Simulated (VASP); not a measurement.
Set up this calculation in VASP 6.6.1, as the native input.

```
Task                   : single point
Functional             : PBE
Potentials or basis    : VASP PAW PBE potentials, release 64 (Sr_sv, O_h)
Cutoff                 : 1000 eV
k mesh                 : 1 × 1 × 14
Occupations            : gaussian, width 0.05 eV
Spin                   : collinear spin, ferromagnetic start
Starting moments       : [0.5, 0.5, 0.5, 0.5] μB
Dipole correction      : no
Further INCAR settings : ALGO = Normal; EDIFF = 1e-06; NBANDS = 28
```

The structure of SrO lies in POSCAR:

```
SrO
1.0
   11.5000000000      0.0000000000      0.0000000000
    0.0000000000      9.3000000000      0.0000000000
    0.0000000000      0.0000000000      4.7000908793
Sr O
2 2
Direct
    0.3915932436      0.5000000000      0.0000000000
    0.6084067564      0.5000000000      0.5000000000
    0.4086774675      0.5000000000      0.5000000000
    0.5913225325      0.5000000000      0.0000000000
```

The input as run:

INCAR

```
SYSTEM = SrO
  PREC = Accurate
  ENCUT = 1000
  EDIFF = 1E-6
  ISMEAR = 0
  SIGMA = 0.05
  LREAL = .False.
  LASPH = .True.
  NELM = 200
  ALGO = Normal
  ISIF = 2
  LWAVE = .False.
  LCHARG = .False.
  ISPIN = 2
  MAGMOM = 0.5 0.5 0.5 0.5
  LORBIT = 11
  GGA = PE
  NBANDS = 28
  GGA_COMPAT = .False.
```

KPOINTS

```
Automatic mesh
0
Gamma
  1 1 14
  0 0 0
```

Potentials or basis: VASP PAW PBE potentials, release 64 (Sr_sv, O_h).

The run is started by

```console
$ cat potpaw_PBE.64/Sr_sv/POTCAR potpaw_PBE.64/O_h/POTCAR > POTCAR
$ mpirun -np 1 vasp_std > vasp.out
```

It gave:

```
Largest force                                         : 0.089 eV/Å
Band gap on the k mesh                                : 1.09 eV
Net moment                                            : 0.00 μB per cell
Valence electrons inside the program's atomic spheres : Sr 8.12; O 3.33
```

Wall time 15 min on 1 thread of Intel(R) Xeon(R) 6975P-C (Granite Rapids), on a shared host, peak memory 1.6 GiB.
